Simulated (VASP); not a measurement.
# HfSi3O8 (P1) in VASP: relaxation of cell and atoms with PBE

Aim: the relaxation of cell and atoms of HfSi3O8 with PBE.

Everything below comes from runs of VASP 6.6.1. Logs are shortened: lines on timing, memory, paths and dates and some standing lists are left out, and cuts for length are marked.

## (1) The cell of the first run

The typed cell holds 12 atoms: a = 4.350 Å, b = 4.374 Å, c = 4.536 Å, α = 90.00°, β = 90.00°, γ = 90.00°.

## (2) Relaxation of cell and atoms, PBE

INCAR

```
SYSTEM = HfSi3O8
PREC = Accurate ; ENCUT = 600
EDIFF = 1E-7 ; ISMEAR = -1
SIGMA = 0.02 ; LREAL = .FALSE.
LASPH = .TRUE. ; NELM = 120
ALGO = Normal ; ISIF = 3
LWAVE = .FALSE. ; LCHARG = .FALSE.
GGA = PE ; IBRION = 2
NSW = 80 ; EDIFFG = -0.005
GGA_COMPAT = .FALSE. ; NELMIN = 4
KPAR = 4
```

KPOINTS

```
regular mesh
0
G
  6 6 6
  0 0 0
```

POSCAR

```
HfSi3O8
1.0
    4.3495946300      0.0000000000      0.0000000000
    0.0000000000      4.3738608300      0.0000000000
    0.0000000000      0.0000000000      4.5361881600
Hf Si O
1 3 8
Direct
    0.2674791800      0.2414403500      0.0330060000
    0.2674791800      0.7414403500      0.4669940000
    0.7325208200      0.2414403500      0.5330060000
    0.7325208200      0.7414403500      0.9669940000
    0.0713546000      0.3792672600      0.3678725500
    0.0713546000      0.8792672600      0.1321274500
    0.4601169500      0.4922923900      0.7339485200
    0.4601169500      0.9922923900      0.7660514800
    0.5398830500      0.9922923900      0.2660514800
    0.5398830500      0.4922923900      0.2339485200
    0.9286454000      0.3792672600      0.8678725500
    0.9286454000      0.8792672600      0.6321274500
```

Potentials or basis: VASP PAW PBE potentials, release 64 (Hf_pv, Si, O).

On the command line:

```sh
> cat potpaw_PBE.64/Hf_pv/POTCAR potpaw_PBE.64/Si/POTCAR potpaw_PBE.64/O/POTCAR > POTCAR
> mpirun -np 4 vasp_std > vasp.out
```

OUTCAR:

```text
SYSTEM = HfSi3O8
   PREC = Accurate
   ENCUT = 600
   EDIFF = 1E-7
   ISMEAR = -1
   LREAL = .FALSE.
   LASPH = .TRUE.
   NELM = 120
   ISIF = 3
   GGA = PE
   IBRION = 2
   NSW = 80
   EDIFFG = -0.005
   NELMIN = 4

 ion  position               nearest neighbor table
   1  0.267  0.241  0.033-  11 1.76   8 1.83   5 1.84  10 1.85   6 1.85   9 1.93   7 1.94  12 2.83
                             2 2.94   2 2.94   4 2.99   4 2.99   3 3.04   3 3.04   4 3.21   4 3.21
   2  0.267  0.741  0.467-  12 1.76   7 1.83   6 1.84   9 1.85   5 1.85  10 1.93   8 1.94   1 2.94
                             1 2.94   3 2.99   3 2.99   4 3.04   4 3.04   1 3.37   1 3.37
   3  0.733  0.241  0.533-   5 1.76   9 1.83  11 1.84   7 1.85  12 1.85   8 1.93  10 1.94   4 2.94
                             4 2.94   2 2.99   2 2.99   1 3.04   1 3.04   1 3.25   1 3.25
   4  0.733  0.741  0.967-   6 1.76  10 1.83  12 1.84   8 1.85  11 1.85   7 1.93   9 1.94   3 2.94
                             3 2.94   1 2.99   1 2.99   2 3.04   2 3.04   1 3.21   1 3.21
   5  0.071  0.379  0.368-   3 1.76   1 1.84   2 1.85
   6  0.071  0.879  0.132-   4 1.76   2 1.84   1 1.85
   7  0.460  0.492  0.734-   2 1.83   3 1.85   4 1.93   1 1.94
   8  0.460  0.992  0.766-   1 1.83   4 1.85   3 1.93   2 1.94
   9  0.540  0.992  0.266-   3 1.83   2 1.85   1 1.93   4 1.94
  10  0.540  0.492  0.234-   4 1.83   1 1.85   2 1.93   3 1.94
  11  0.929  0.379  0.868-   1 1.76   3 1.84   4 1.85
  12  0.929  0.879  0.632-   2 1.76   4 1.84   3 1.85   1 2.83

  LATTYP: Found a simple orthorhombic cell.
 ALAT       =     4.3495946300
 B/A-ratio  =     1.0055789567
 C/A-ratio  =     1.0428990621

  Lattice vectors:

 A1 = (   4.3495946300,   0.0000000000,   0.0000000000)
 A2 = (   0.0000000000,   4.3738608300,   0.0000000000)
 A3 = (   0.0000000000,   0.0000000000,   4.5361881600)

Analysis of symmetry for initial positions (statically):
=====================================================================
 Subroutine PRICEL returns:
 Original cell was already a primitive cell.

 Routine SETGRP: Setting up the symmetry group for a
 simple orthorhombic supercell.

 Subroutine GETGRP returns: Found  1 space group operations
 (whereof  1 operations were pure point group operations)
 out of a pool of  8 trial point group operations.

The static configuration has the point symmetry C_1 .

Analysis of symmetry for dynamics (positions and initial velocities):
=====================================================================
 Subroutine PRICEL returns:
 Original cell was already a primitive cell.

 Routine SETGRP: Setting up the symmetry group for a
 simple orthorhombic supercell.

[... 148 lines left out ...]
   LORBIT       =      0    0 simple, 1 ext, 2 COOP (PROOUT), +10 PAW based schemes
   GGA     = PE    functional components
   LHFCALC =     F    Hartree Fock is set to
   AEXX    =    0.0000 exact exchange contribution
   IVDW    =     0    specifies the selected vdW correction
   LEPSILON=     F    determine dielectric tensor
   LRPA    =     F    only Hartree local field effects (RPA)
 conjugate gradient relaxation of ions
 non-spin polarized calculation
  energy-cutoff  :      600.00
  volume of cell :       86.30
 maximum number of plane-waves:      2906
   NGX = 17   NGY = 17   NGZ = 19

--------------------------------------- Ionic step        1  -------------------------------------------

 number of electron      70.0000005 magnetization

 Free energy of the ion-electron system (eV)
  ---------------------------------------------------
  ext. energy  EPLUGINS =         0.00000000
  ---------------------------------------------------
  free energy    TOTEN  =       -86.46589748 eV

  energy without entropy =      -86.46589748  energy(sigma->0) =      -86.46589748

------------------------ aborting loop because EDIFF is reached ----------------------------------------

  FORCE on cell =-STRESS in cart. coord.  units (eV):
  Direction    XX          YY          ZZ          XY          YZ          ZX
  --------------------------------------------------------------------------------------
  -------------------------------------------------------------------------------------
  Total       46.3523018     49.2065528     48.7196804     -5.4089464      0.6247782     -0.2966534
  in kB      860.5519295    913.5424210    904.5034088   -100.4195930     11.5992962     -5.5075079
  external PRESSURE =     892.8659198 kB  Pullay stress =       0.0000000 kB
[... 119 lines left out ...]
  FREE ENERGIE OF THE ION-ELECTRON SYSTEM (eV)
  ---------------------------------------------------
  free  energy   TOTEN  =       -92.8006391518 eV

  energy  without entropy=      -92.8006391518  energy(sigma->0) =      -92.80063915

[... ionic steps 4 to 58 ...]

--------------------------------------- Ionic step       59  -------------------------------------------

 number of electron      69.9999970 magnetization

------------------------ aborting loop because EDIFF is reached ----------------------------------------
[... 87 lines left out ...]
--------------------------------------- Ionic step       61  -------------------------------------------

 number of electron      69.9999970 magnetization

 Free energy of the ion-electron system (eV)
  ---------------------------------------------------
  ext. energy  EPLUGINS =         0.00000000
  ---------------------------------------------------
  free energy    TOTEN  =       -98.33827263 eV

  energy without entropy =      -98.33827263  energy(sigma->0) =      -98.33827263

 E-fermi :   6.3621     XC(G=0): -11.9167

 val. band max:        5.9174023034   @ k =   0.0000   0.0000   0.0000
 cond. band min:      10.6539336482   @ k =   0.1667   0.5000   0.0000
 fundamental gap:      4.7365313448
 Fermi energy:         6.3620979978

 k-point     1 :       0.0000    0.0000    0.0000
  band No.  band energies     occupation
      1     -23.5893      2.00000
      2     -23.5676      2.00000
      3     -23.5595      2.00000
      4     -14.8139      2.00000
      5     -12.4174      2.00000
      6     -12.2490      2.00000
[... 1069 lines left out ...]
     41      14.1749      0.00000
     42      15.2438      0.00000

 [... further k-points ...]

------------------------ aborting loop because EDIFF is reached ----------------------------------------

  FORCE on cell =-STRESS in cart. coord.  units (eV):
  Direction    XX          YY          ZZ          XY          YZ          ZX
  --------------------------------------------------------------------------------------
  -------------------------------------------------------------------------------------
  Total       -0.0082405     -0.0014003     -0.0089535     -0.0042725     -0.0015128     -0.0002800
  in kB       -0.1233126     -0.0209546     -0.1339829     -0.0639344     -0.0226386     -0.0041893
  external PRESSURE =      -0.0927500 kB  Pullay stress =       0.0000000 kB
[... 27 lines left out ...]
  FREE ENERGIE OF THE ION-ELECTRON SYSTEM (eV)
  ---------------------------------------------------
  free  energy   TOTEN  =       -98.3382726299 eV

  energy  without entropy=      -98.3382726299  energy(sigma->0) =      -98.33827263

 reached required accuracy - stopping structural energy minimisation
```

CONTCAR:

```text
HfSi3O8
   1.00000000000000
     4.3984033527356123   -0.1712620465289023   -0.0016621660855438
    -0.1635943044177199    4.7390404990717920    0.0027569337935144
     0.0027443645929031   -0.0016582866411579    5.1434415939064744
  Hf              Si              O
     1     3     8
Direct
     0.2501024044613496    0.2045356318976434    0.0463807168778759
     0.2500075302962638    0.7043561170844140    0.4119153805378941
     0.7499872931010009    0.2042499011119909    0.5865291244603666
     0.7500192130534408    0.7043437159070796    0.9021239913045396
     0.0127288624319974    0.3771321468889866    0.3803849813547089
     0.0130081613761726    0.8392601254373084    0.1476050371162055
     0.4977258154184614    0.5214999943568362    0.6456083454123654
     0.5681947284458916    0.0079813605429117    0.8528977969896815
     0.4872049012578711    0.0316149311209778    0.3803893259750930
     0.4873639195685318    0.5694669023329231    0.1479610984531212
     0.9316507537881948    0.4005449693050399    0.8529212702545856
     0.0020064168008233    0.8870142040138853    0.6452829312635626

  0.00000000E+00  0.00000000E+00  0.00000000E+00
  0.00000000E+00  0.00000000E+00  0.00000000E+00
  0.00000000E+00  0.00000000E+00  0.00000000E+00
  0.00000000E+00  0.00000000E+00  0.00000000E+00
  0.00000000E+00  0.00000000E+00  0.00000000E+00
  0.00000000E+00  0.00000000E+00  0.00000000E+00
  0.00000000E+00  0.00000000E+00  0.00000000E+00
  0.00000000E+00  0.00000000E+00  0.00000000E+00
  0.00000000E+00  0.00000000E+00  0.00000000E+00
  0.00000000E+00  0.00000000E+00  0.00000000E+00
  0.00000000E+00  0.00000000E+00  0.00000000E+00
  0.00000000E+00  0.00000000E+00  0.00000000E+00
```

Wall time 39 min (4 MPI ranks of Intel Xeon 6975P-C (Granite Rapids), shared host); peak memory 0.5 GiB.

What came out:

```yaml
Free_energy: -98.3383 eV
Relaxed_volume: 8.92 Å³/atom
Relaxed_cell: a = 4.402 Å, b = 4.742 Å, c = 5.143 Å, α = 89.99°, β = 89.99°, γ = 94.21°
Space_group_after_relaxing_to_0.1_Å: P2 (No. 3)
Energy_gained_by_relaxing: 989.4 meV/atom
Ionic_steps: 61
Pressure_after_relaxing: 0.0 GPa
Largest_force_after_relaxing: 0.005 eV/Å
Band_gap_on_the_k_mesh: 4.74 eV (least direct gap 4.77 eV)
```

Forces in eV/Å, atoms in the order of the input:
```
Hf   0.001 -0.002 -0.002
Si  -0.002  0.000 -0.001
Si   0.000  0.002  0.003
Si   0.004 -0.002 -0.001
O    0.003  0.000  0.000
O   -0.001  0.000  0.001
O   -0.002  0.001 -0.002
O   -0.002  0.001  0.000
O    0.000  0.000  0.000
O   -0.003  0.001 -0.001
O    0.001  0.000  0.002
O    0.000 -0.001  0.002
```

The path:
```tsv
step	energy change (eV)	largest force (eV/Å)	pressure (GPa)	volume (Å³)
1	0.0000	10.0602	89.29	86.30
3	-6.3347	3.8470	-3.80	104.97
5	-6.5875	2.8872	7.65	100.63
7	-7.6070	2.4132	-10.39	108.46
9	-9.3295	2.6387	7.93	104.12
11	-10.2957	3.4593	5.32	105.92
13	-11.1172	1.6164	-7.51	109.91
15	-11.4742	1.5131	0.68	106.89
17	-11.6527	0.7531	2.46	106.17
19	-11.7118	0.5469	-1.14	107.37
21	-11.7515	0.5730	-0.28	107.09
23	-11.7974	0.5414	1.50	106.41
25	-11.8298	0.3687	-0.40	107.17
27	-11.8468	0.2720	-0.17	107.19
29	-11.8592	0.1858	0.18	107.04
31	-11.8662	0.1468	-0.06	107.13
33	-11.8691	0.1087	-0.01	107.12
35	-11.8704	0.0941	-0.04	107.11
37	-11.8711	0.0543	0.05	107.06
39	-11.8713	0.0326	-0.06	107.08
41	-11.8715	0.0288	0.06	107.04
43	-11.8717	0.0359	-0.07	107.08
45	-11.8718	0.0200	-0.03	107.07
47	-11.8720	0.0211	0.03	107.04
49	-11.8721	0.0188	0.03	107.04
51	-11.8722	0.0142	-0.01	107.06
53	-11.8723	0.0145	0.02	107.05
55	-11.8723	0.0104	-0.02	107.07
57	-11.8724	0.0086	0.03	107.05
59	-11.8724	0.0052	0.00	107.06
61	-11.8724	0.0047	-0.01	107.07
```

Final structure:
```yaml
crystal:
  lattice:
    - [4.39840, -0.17126, -0.00166]
    - [-0.16359, 4.73904, 0.00276]
    - [0.00274, -0.00166, 5.14344]
  atoms:
    - { symbol: Hf, position: [0.25010, 0.20454, 0.04638] }
    - { symbol: Si, position: [0.25001, 0.70436, 0.41192] }
    - { symbol: Si, position: [0.74999, 0.20425, 0.58653] }
    - { symbol: Si, position: [0.75002, 0.70434, 0.90212] }
    - { symbol: O, position: [0.01273, 0.37713, 0.38038] }
    - { symbol: O, position: [0.01301, 0.83926, 0.14760] }
    - { symbol: O, position: [0.49773, 0.52150, 0.64561] }
    - { symbol: O, position: [0.56819, 0.00798, 0.85290] }
    - { symbol: O, position: [0.48720, 0.03161, 0.38039] }
    - { symbol: O, position: [0.48736, 0.56947, 0.14796] }
    - { symbol: O, position: [0.93165, 0.40054, 0.85292] }
    - { symbol: O, position: [0.00201, 0.88701, 0.64528] }
```

Caveat: the volume moved by over 15 % at a fixed basis, so the end points are rough; spin-orbit coupling is left out, which moves the levels of the heavy elements. A k mesh can miss the band edges.
